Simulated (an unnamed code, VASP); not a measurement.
**Two plane-wave programs on I**

File INCAR:

```
SYSTEM = I
AGGAC    = 1.0          
AGGAX    = 1.0          
ALDAC    = 0.0          
ALDAX    = 1.0          
ALGO     = Normal         ! electronic algorithm
EDIFF    = 1E-6           ! SCF threshold, eV
EDIFFG   = -0.01          ! ionic threshold
ENCUT    = 600            ! plane-wave cutoff, eV
GGA      = B5             ! functional
IBRION   = 2              ! ionic algorithm
ISIF     = 3              ! what is computed and relaxed
ISMEAR   = -1             ! smearing method
LASPH    = .True.         ! aspherical terms in the spheres
LCHARG   = .False.        ! write CHGCAR
LREAL    = .False.        ! projectors in reciprocal space
LWAVE    = .False.        ! write WAVECAR
NELM     = 60             ! most SCF steps
NSW      = 60             ! ionic steps
PREC     = Accurate       ! precision mode
SIGMA    = 0.05           ! smearing width, eV
```

File KPOINTS:

```
k-points
0
Gamma
  9 9 9
  0 0 0
```

Contents of POSCAR:

```
I
1.0
    0.0000000000      2.3656004428      3.9098401324
    2.1922454667      0.0000000000      3.9098401324
    2.1922454667      2.3656004428      0.0000000000
I
1
Direct
    0.0000000000      0.0000000000      0.0000000000
```

input.yaml

```yaml
crystal:
  lattice:
    - [0.0, 2.3656004428, 3.9098401324]
    - [2.1922454667, 0.0, 3.9098401324]
    - [2.1922454667, 2.3656004428, 0.0]
  atoms:
    - { symbol: I, position: [0.0, 0.0, 0.0] }
hamiltonian:
  xc: blyp
  pseudopotentials: { kind: paw }
kpoints:
  mp_grid: { grid: [9, 9, 9] }
scf:
  occupations: { method: fermi_dirac, width: 0.05 }
output:
  forces: true
  stress: true
relax:
  f_tol: 0.01
  max_steps: 40
  cell: { stress_tol: 0.05 }
```

Alike in both runs: task relaxation of cell and atoms; functional BLYP; k mesh 9 × 9 × 9; occupations fermi-dirac, width 0.05 eV; no spin polarisation.

```csv
,VASP,unnamed code
version,VASP 6.6.1,unnamed code
potentials or method,"VASP PAW PBE potentials, release 64 (I)",unnamed-code PAW
plane-wave cutoff (eV),600,420
valence electrons in the cell,7,17
```

|  | VASP | unnamed code | unnamed code less VASP |
| --- | --- | --- | --- |
| relaxed volume (Å³/atom) | 75.27 | 72.86 | -2.402 |
| relaxed length of the cell vector where the two differ most in proportion (Å) | 7.160 | 6.961 | -0.1988 |

VASP's potentials were made for PBE, not for BLYP. VASP's potentials hold 7 valence electrons a cell and the unnamed code's 17, so a difference there can come from the potentials and not from the codes.

Neither program's run includes spin-orbit coupling. Noted on VASP's run: the volume moved by over 15 %. Noted on the unnamed code's run: the volume moved by over 15 %; the plane-wave basis is chosen anew once the cell has moved, so the energies of steps on either side of that aren't comparable.

Run times:

|  | VASP | unnamed code |
| --- | --- | --- |
| wall time | not given | 52 s |
| run on | 1 core | 2 threads |
| processor | virtual AMD Turin | Intel Xeon at 2.7 GHz |
| launch command | `mpirun -np 1 vasp_std > vasp.out` | `dft run input.yaml --threads 2 --pin off --max-ram 5632MiB --backend cpu --events-out ev --progress --plain --runs-dir out` |

Each time is that of a single run on a host shared with other jobs, which can slow it. The unnamed code's time covers its whole relaxation, of 25 steps. The unnamed code was a development build. These times show the scale of the cost.
